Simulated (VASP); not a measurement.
Write the native input for VASP 6.6.1 that does the following.

```yaml
Task: single point
Functional: PBE
Potentials_or_basis: VASP PAW PBE potentials, release 64 (Ag, S)
Cutoff: 500 eV
k_mesh: 12 × 12 × 12
Occupations: fermi-dirac, width 0.15 eV
Spin: no spin polarisation
Dipole_correction: no
Further_INCAR_settings: ALGO = Normal; EDIFF = 1e-06; NBANDS = 16
```

The structure of AgS lies in POSCAR:

```
AgS
1.0
    0.0000000000      2.8525171468      2.8525171468
    2.8525171468      0.0000000000      2.8525171468
    2.8525171468      2.8525171468      0.0000000000
Ag S
1 1
Direct
    0.0000000000      0.0000000000      0.0000000000
    0.2500000000      0.2500000000      0.2500000000
```

One way to write it, as run:

INCAR

```
PREC = Accurate ; ENCUT = 500
EDIFF = 1E-6 ; ISMEAR = -1
SIGMA = 0.15 ; LREAL = False
LASPH = True ; NELM = 120
ALGO = Normal ; ISIF = 2
LWAVE = False ; LCHARG = False
GGA = PE ; NBANDS = 16
GGA_COMPAT = False
```

KPOINTS

```
Automatic mesh
0
Gamma
  12 12 12
```

Potentials or basis: VASP PAW PBE potentials, release 64 (Ag, S).

Command:

```bash
$ cat potpaw_PBE.64/Ag/POTCAR potpaw_PBE.64/S/POTCAR > POTCAR
$ mpirun -np 1 vasp_std > vasp.out
```

It gave:

```
Pressure               : -0.1 GPa
Band gap on the k mesh : zero (an odd number of electrons rules out a gap without spin polarisation)
```

Caveat: an odd number of electrons without spin polarisation forces a metal; a magnetic or distorted state may lie lower.

It took 98 s on 1 thread of Intel Xeon 8259CL (shared host), peak memory 0.2 GiB.
